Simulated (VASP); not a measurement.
# InP (F-43m) in VASP: further runs

The runs below take InP through elastic constants, with LDA.

All numbers are computed with VASP 6.6.1; they aren't measurements. Logs are shortened: lines on timing, memory, paths and dates and some standing lists are left out, and cuts for length are marked.

**1. The cell of the first run**

Symmetry: F-43m, No. 216, cubic system. The conventional cell has a = 5.827 Å, b = 5.827 Å, c = 5.827 Å, α = 90.00°, β = 90.00°, γ = 90.00°. Within 3.3 Å of In (site symmetry -43m) lie 4 P at 2.52 Å. Within 3.3 Å of P (site symmetry -43m) lie 4 In at 2.52 Å.

**2. Elastic constants, LDA**

INCAR

```
ALGO     = Normal         # electronic algorithm
EDIFF    = 1E-8           # SCF threshold, eV
ENCUT    = 600            # plane-wave cutoff, eV
IBRION   = 6              # ionic algorithm
ISIF     = 3              # what is computed and relaxed
ISMEAR   = 0              # smearing method
LASPH    = True           # aspherical terms in the spheres
LCHARG   = True           # write CHGCAR
LREAL    = False          # projectors in reciprocal space
LWAVE    = False          # write WAVECAR
NELM     = 80             # most SCF steps
NFREE    = 2            
NSW      = 1              # ionic steps
POTIM    = 0.015          # step
PREC     = Accurate       # precision mode
SIGMA    = 0.01           # smearing width, eV
```

KPOINTS

```
k-points
0
Gamma
  6 6 6
```

POSCAR

```
InP
1.0
    0.0000000000      2.9136709924      2.9136709924
    2.9136709924      0.0000000000      2.9136709924
    2.9136709924      2.9136709924      0.0000000000
In P
1 1
Direct
    0.0000000000      0.0000000000      0.0000000000
    0.7500000000      0.7500000000      0.7500000000
```

Potentials or basis: VASP PAW LDA potentials, release 64 (In_d, P).

Command:

```console
$ cat potpaw_LDA.64/In_d/POTCAR potpaw_LDA.64/P/POTCAR > POTCAR
$ mpirun -np 1 vasp_std > vasp.out
```

OUTCAR:

```text
EDIFF = 1E-8
   ENCUT = 600
   IBRION = 6
   ISIF = 3
   ISMEAR = 0
   LASPH = True
   LREAL = False
   NELM = 80
   NFREE = 2
   NSW = 1
   POTIM = 0.015
   PREC = Accurate

 ion  position               nearest neighbor table
   1  0.000  0.000  0.000-   2 2.52   2 2.52   2 2.52   2 2.52
   2  0.750  0.750  0.750-   1 2.52   1 2.52   1 2.52   1 2.52

  LATTYP: Found a face centered cubic cell.
 ALAT       =     5.8273419848

  Lattice vectors:

 A1 = (   0.0000000000,   2.9136709924,   2.9136709924)
 A2 = (   2.9136709924,   0.0000000000,   2.9136709924)
 A3 = (   2.9136709924,   2.9136709924,   0.0000000000)

Analysis of symmetry for initial positions (statically):
=====================================================================
 Subroutine PRICEL returns:
 Original cell was already a primitive cell.

 Routine SETGRP: Setting up the symmetry group for a
 face centered cubic supercell.

 Subroutine GETGRP returns: Found 24 space group operations
 (whereof 24 operations were pure point group operations)
 out of a pool of 48 trial point group operations.

The static configuration has the point symmetry T_d .

Analysis of symmetry for dynamics (positions and initial velocities):
=====================================================================
 Subroutine PRICEL returns:
 Original cell was already a primitive cell.

 Routine SETGRP: Setting up the symmetry group for a
 face centered cubic supercell.

 Subroutine GETGRP returns: Found 24 space group operations
 (whereof 24 operations were pure point group operations)
 out of a pool of 48 trial point group operations.

The dynamic configuration has the point symmetry T_d .

 Subroutine INISYM returns: Found 24 space group operations
 (whereof 24 operations are pure point group operations),
 and found     1 'primitive' translations

----------------------------------------------------------------------------------------

                                     Primitive cell

  volume of cell :      49.4711

  direct lattice vectors                    reciprocal lattice vectors
     0.000000000  2.913670992  2.913670992    -0.171604825  0.171604825  0.171604825
     2.913670992  0.000000000  2.913670992     0.171604825 -0.171604825  0.171604825
     2.913670992  2.913670992  0.000000000     0.171604825  0.171604825 -0.171604825

  length of vectors
     4.120553034  4.120553034  4.120553034     0.297228275  0.297228275  0.297228275

  position of ions in fractional coordinates (direct lattice)
     0.000000000  0.000000000  0.000000000
     0.750000000  0.750000000  0.750000000

  ion indices of the primitive-cell ions
   primitive index   ion index
                 1           1
                 2           2

----------------------------------------------------------------------------------------

 KPOINTS: k-points

Automatic generation of k-mesh.
 Grid dimensions read from file:
 generate k-points for:    6    6    6

 Generating k-lattice:

  Cartesian coordinates                     Fractional coordinates (reciprocal lattice)
    -0.028600804  0.028600804  0.028600804     0.166666667  0.000000000  0.000000000
     0.028600804 -0.028600804  0.028600804     0.000000000  0.166666667  0.000000000
[... 105 lines left out ...]
  --------------------------------------------------------------------------------------
  -------------------------------------------------------------------------------------
  Total        0.0101618      0.0101618      0.0101618     -0.0000000      0.0000000     -0.0000000
  in kB        0.3291019      0.3291019      0.3291019     -0.0000000      0.0000000     -0.0000000
  external PRESSURE =       0.3291019 kB  Pullay stress =       0.0000000 kB
[... 89 lines left out ...]
  FREE ENERGIE OF THE ION-ELECTRON SYSTEM (eV)
  ---------------------------------------------------
  free  energy   TOTEN  =        -9.6561954893 eV

  energy  without entropy=       -9.6561954893  energy(sigma->0) =       -9.65619549

[... ionic steps 4 to 14 ...]

--------------------------------------- Ionic step       15  -------------------------------------------

 number of electron      18.0000001 magnetization

------------------------ aborting loop because EDIFF is reached ----------------------------------------
[... 67 lines left out ...]
--------------------------------------- Ionic step       17  -------------------------------------------

 number of electron      18.0000001 magnetization

 Free energy of the ion-electron system (eV)
  ---------------------------------------------------
  ext. energy  EPLUGINS =         0.00000000
  ---------------------------------------------------
  free energy    TOTEN  =        -9.65898461 eV

  energy without entropy =       -9.65898461  energy(sigma->0) =       -9.65898461

 E-fermi :   5.3344     XC(G=0):  -9.6838

 val. band max:        5.2368860839   @ k =   0.0000   0.0000   0.0000
 cond. band min:       5.8098057979   @ k =   0.0000   0.0000   0.0000
 fundamental gap:      0.5729197141
 Fermi energy:         5.3343768422

 k-point     1 :       0.0000    0.0000    0.0000
  band No.  band energies     occupation
      1      -9.0286      2.00000
      2      -9.0248      2.00000
      3      -9.0204      2.00000
      4      -8.8611      2.00000
      5      -8.8610      2.00000
      6      -6.4580      2.00000
      7       5.1797      2.00000
      8       5.2092      2.00000
      9       5.2369      2.00000
     10       5.8098      0.00000
     11       9.1483      0.00000
     12       9.1653      0.00000
     13       9.1841      0.00000
[... 354 lines left out ...]
  band No.  band energies     occupation
      1      -9.1598      2.00000
      2      -8.9754      2.00000
      3      -8.9597      2.00000
      4      -8.8669      2.00000
      5      -8.8428      2.00000
      6      -4.5188      2.00000
      7      -0.4655      2.00000
      8       2.9238      2.00000
      9       3.7753      2.00000
     10       7.7044      0.00000
     11       9.5040      0.00000
     12      10.8137      0.00000
     13      11.7120      0.00000

 [... further k-points ...]

------------------------ aborting loop because EDIFF is reached ----------------------------------------

  FORCE on cell =-STRESS in cart. coord.  units (eV):
  Direction    XX          YY          ZZ          XY          YZ          ZX
  --------------------------------------------------------------------------------------
  -------------------------------------------------------------------------------------
  Total        0.0104113      0.0130306      0.0130306      0.0000000     -0.1240127      0.0000000
  in kB        0.3371814      0.4220096      0.4220096      0.0000000     -4.0162903      0.0000000
  external PRESSURE =       0.3937335 kB  Pullay stress =       0.0000000 kB
[... 17 lines left out ...]
  FREE ENERGIE OF THE ION-ELECTRON SYSTEM (eV)
  ---------------------------------------------------
  free  energy   TOTEN  =        -9.6589846074 eV

  energy  without entropy=       -9.6589846074  energy(sigma->0) =       -9.65898461

 INTERNAL STRAIN TENSORS FROM STRAINED CELLS
 ============================================

 INTERNAL STRAIN TENSOR FOR ION    1 for displacements in x,y,z  (eV/Angst):
          X           Y           Z          XY          YZ          ZX
  --------------------------------------------------------------------------------
  x     0.00000    -0.00000     0.00000    -0.00000    -8.27962     0.00000
  y     0.00000     0.00000     0.00000    -0.00000    -0.00000    -8.28045
  z     0.00000    -0.00000    -0.00000    -8.28017     0.00000     0.00000

 INTERNAL STRAIN TENSORS FROM DISPLACED ATOMS
 ============================================

 INTERNAL STRAIN TENSOR FOR ION    1 for displacements in x,y,z  (eV/Angst):
          X           Y           Z          XY          YZ          ZX
  --------------------------------------------------------------------------------
  x    -0.00000     0.00000     0.00000     0.00000    -8.28138     0.00000
  y     0.00000     0.00000     0.00000     0.00000     0.00000    -8.28138
  z     0.00000     0.00000    -0.00000    -8.28138     0.00000     0.00000

 INTERNAL STRAIN TENSOR FOR ION    2 for displacements in x,y,z  (eV/Angst):
          X           Y           Z          XY          YZ          ZX
  --------------------------------------------------------------------------------
  x     0.00000     0.00000     0.00000     0.00000     8.26986     0.00000
  y     0.00000    -0.00000     0.00000     0.00000     0.00000     8.26986
  z     0.00000     0.00000     0.00000     8.26986     0.00000     0.00000

 Eigenvectors and eigenvalues of the dynamical matrix
 ----------------------------------------------------

   1 f  =    9.087415 THz    57.097910 2PiTHz  303.123524 cm-1    37.582510 meV
             X         Y         Z           dx          dy          dz
      0.000000  0.000000  0.000000     0.000000    0.460975    0.000000
      4.370506  4.370506  4.370506     0.000000   -0.887413    0.000000
[... 21 lines left out ...]
   6 f/i=    0.000531 THz     0.003339 2PiTHz    0.017728 cm-1     0.002198 meV
             X         Y         Z           dx          dy          dz
      0.000000  0.000000  0.000000     0.000000    0.000000    0.887413
      4.370506  4.370506  4.370506     0.000000    0.000000    0.460975

--------------------------------------------------------------------------------------------------------

 ELASTIC MODULI CONTR FROM IONIC RELAXATION (kBar)
 Direction    XX          YY          ZZ          XY          YZ          ZX
 --------------------------------------------------------------------------------
 XX          -0.0000     -0.0000      0.0000      0.0000     -0.0000      0.0000
 YY          -0.0000     -0.0000     -0.0000      0.0000      0.0000      0.0000
 ZZ           0.0000     -0.0000     -0.0000     -0.0000      0.0000      0.0000
 XY           0.0000      0.0000     -0.0000   -269.0729      0.0000      0.0000
 YZ          -0.0000      0.0000      0.0000      0.0000   -269.0729      0.0000
 ZX           0.0000      0.0000      0.0000      0.0000      0.0000   -269.0729
 --------------------------------------------------------------------------------

 TOTAL ELASTIC MODULI (kBar)
 Direction    XX          YY          ZZ          XY          YZ          ZX
 --------------------------------------------------------------------------------
 XX        1013.2900    569.7533    569.7533      0.0000     -0.0000      0.0000
 YY         569.7533   1013.2900    569.7533      0.0000      0.0000      0.0000
 ZZ         569.7533    569.7533   1013.2900     -0.0000      0.0000      0.0000
 XY           0.0000      0.0000     -0.0000    457.6403      0.0000      0.0000
 YZ          -0.0000      0.0000      0.0000      0.0000    457.6403      0.0000
 ZX           0.0000      0.0000      0.0000      0.0000      0.0000    457.6403
 --------------------------------------------------------------------------------
```

Wall time 6.7 min (1 thread of Intel Xeon Platinum 8259CL at 2.50GHz (Skylake/Cascade Lake), shared host); peak memory 0.24 GiB.

What came out:

```yaml
Elastic_constants_C11_C12_C44: 101, 57, 46 GPa
Voigt_bulk_modulus: 72 GPa
Highest_phonon_frequency_at_Γ_LO-TO_splitting_left_out: 303 cm⁻¹
```

Phonon frequencies in cm⁻¹ (negative: imaginary):
| q point | frequencies |
| --- | --- |
| (0.000, 0.000, 0.000) | 0 0 0 303 303 303 |

Elastic tensor in Voigt notation (GPa, in the Cartesian axes of the cell as first typed):
```
101  57  57   0   0   0
 57 101  57   0   0   0
 57  57 101   0   0   0
  0   0   0  46   0   0
  0   0   0   0  46   0
  0   0   0   0   0  46
```

Clamped-ion elastic tensor (GPa):
```
101  57  57   0   0   0
 57 101  57   0   0   0
 57  57 101   0   0   0
  0   0   0  73   0   0
  0   0   0   0  73   0
  0   0   0   0   0  73
```

Caveat: spin-orbit coupling is left out, which moves the levels of the heavy elements.

**3. Elastic constants, LDA**

INCAR

```
SYSTEM = InP
PREC = Accurate ; ENCUT = 600
EDIFF = 1E-8 ; ISMEAR = 0
SIGMA = 0.01 ; LREAL = .False.
LASPH = .True. ; NELM = 80
ALGO = Normal ; ISIF = 3
LWAVE = .False. ; LCHARG = .False.
GGA = CA ; NBANDS = 16
IBRION = 6 ; NFREE = 2
POTIM = 0.015 ; NSW = 1
```

KPOINTS

```
Automatic mesh
0
Gamma
  6 6 6
  0 0 0
```

POSCAR is that of step 2.

Potentials or basis: VASP PAW LDA potentials, release 64 (In_d, P).

Command:

```console
$ cat potpaw_LDA.64/In_d/POTCAR potpaw_LDA.64/P/POTCAR > POTCAR
$ mpirun -np 1 vasp_std > vasp.out
```

OUTCAR:

```text
SYSTEM = InP
   PREC = Accurate
   ENCUT = 600
   EDIFF = 1E-8
   ISMEAR = 0
   LREAL = .False.
   LASPH = .True.
   NELM = 80
   ISIF = 3
   GGA = CA
   IBRION = 6
   NFREE = 2
   POTIM = 0.015
   NSW = 1

 ion  position               nearest neighbor table
   1  0.000  0.000  0.000-   2 2.52   2 2.52   2 2.52   2 2.52
   2  0.750  0.750  0.750-   1 2.52   1 2.52   1 2.52   1 2.52
[... 897 lines left out ...]
             X         Y         Z           dx          dy          dz
      0.000000  0.000000  0.000000    -0.460953    0.000000    0.000000
      4.370506  4.370506  4.370506     0.887425    0.000000    0.000000
[... 21 lines left out ...]
   6 f/i=    0.000301 THz     0.001890 2PiTHz    0.010033 cm-1     0.001244 meV
             X         Y         Z           dx          dy          dz
      0.000000  0.000000  0.000000     0.062150    0.408754    0.785226
      4.370506  4.370506  4.370506     0.032282    0.212318    0.407868

--------------------------------------------------------------------------------------------------------

 ELASTIC MODULI CONTR FROM IONIC RELAXATION (kBar)
 Direction    XX          YY          ZZ          XY          YZ          ZX
 --------------------------------------------------------------------------------
 XX          -0.0000      0.0000     -0.0000      0.0000     -0.0000      0.0000
 YY           0.0000     -0.0000     -0.0000      0.0000      0.0000     -0.0000
 ZZ          -0.0000     -0.0000     -0.0000     -0.0000      0.0000      0.0000
 XY           0.0000      0.0000     -0.0000   -269.2085      0.0000      0.0000
 YZ          -0.0000      0.0000      0.0000      0.0000   -269.2085      0.0000
 ZX           0.0000     -0.0000      0.0000      0.0000      0.0000   -269.2085
 --------------------------------------------------------------------------------

 TOTAL ELASTIC MODULI (kBar)
 Direction    XX          YY          ZZ          XY          YZ          ZX
 --------------------------------------------------------------------------------
 XX        1013.3115    569.8603    569.8603      0.0000     -0.0000      0.0000
 YY         569.8603   1013.3115    569.8603      0.0000      0.0000     -0.0000
 ZZ         569.8603    569.8603   1013.3115     -0.0000      0.0000      0.0000
 XY           0.0000      0.0000     -0.0000    457.3648      0.0000      0.0000
 YZ          -0.0000      0.0000      0.0000      0.0000    457.3648      0.0000
 ZX           0.0000     -0.0000      0.0000      0.0000      0.0000    457.3648
 --------------------------------------------------------------------------------
```

OSZICAR:

```text
N       E                     dE             d eps       ncg     rms          rms(c)
DAV:   1     0.118418188793E+03    0.11842E+03   -0.90406E+03   512   0.140E+03
DAV:   2    -0.185331920927E+01   -0.12027E+03   -0.11460E+03   560   0.326E+02
DAV:   3    -0.988286666978E+01   -0.80295E+01   -0.79909E+01   664   0.790E+01
[... 203 lines left out ...]
DAV:   4    -0.965898467544E+01    0.16803E-04   -0.84702E-05  1912   0.772E-02    0.109E-02
DAV:   5    -0.965898464002E+01    0.35412E-07   -0.17109E-05  1800   0.282E-02    0.858E-03
DAV:   6    -0.965898465386E+01   -0.13834E-07   -0.10407E-06  1912   0.902E-03    0.426E-03
DAV:   7    -0.965898460394E+01    0.49914E-07   -0.19912E-07  1984   0.402E-03    0.833E-04
DAV:   8    -0.965898460742E+01   -0.34738E-08   -0.46021E-08  1912   0.124E-03
  17 F= -.96589846E+01 E0= -.96589846E+01  d E =-.991903E-58
```

It took 8.8 min on 1 thread of Intel Xeon Platinum 8259CL at 2.50GHz (Skylake/Cascade Lake), shared host; peak memory 0.25 GiB.

Results:

| Property | Result |
| --- | --- |
| Elastic constants C11, C12, C44 | 101, 57, 46 GPa |
| Voigt bulk modulus | 72 GPa |
| Highest phonon frequency at Γ, LO-TO splitting left out | 303 cm⁻¹ |

Phonon frequencies in cm⁻¹ (negative: imaginary):
| q point | frequencies |
| --- | --- |
| (0.000, 0.000, 0.000) | 0 0 0 303 303 303 |

Elastic tensor in Voigt notation (GPa, in the Cartesian axes of the cell as first typed):
```
101  57  57   0   0   0
 57 101  57   0   0   0
 57  57 101   0   0   0
  0   0   0  46   0   0
  0   0   0   0  46   0
  0   0   0   0   0  46
```

Clamped-ion elastic tensor (GPa):
```
101  57  57   0   0   0
 57 101  57   0   0   0
 57  57 101   0   0   0
  0   0   0  73   0   0
  0   0   0   0  73   0
  0   0   0   0   0  73
```

Caveat: spin-orbit coupling is left out, which moves the levels of the heavy elements.
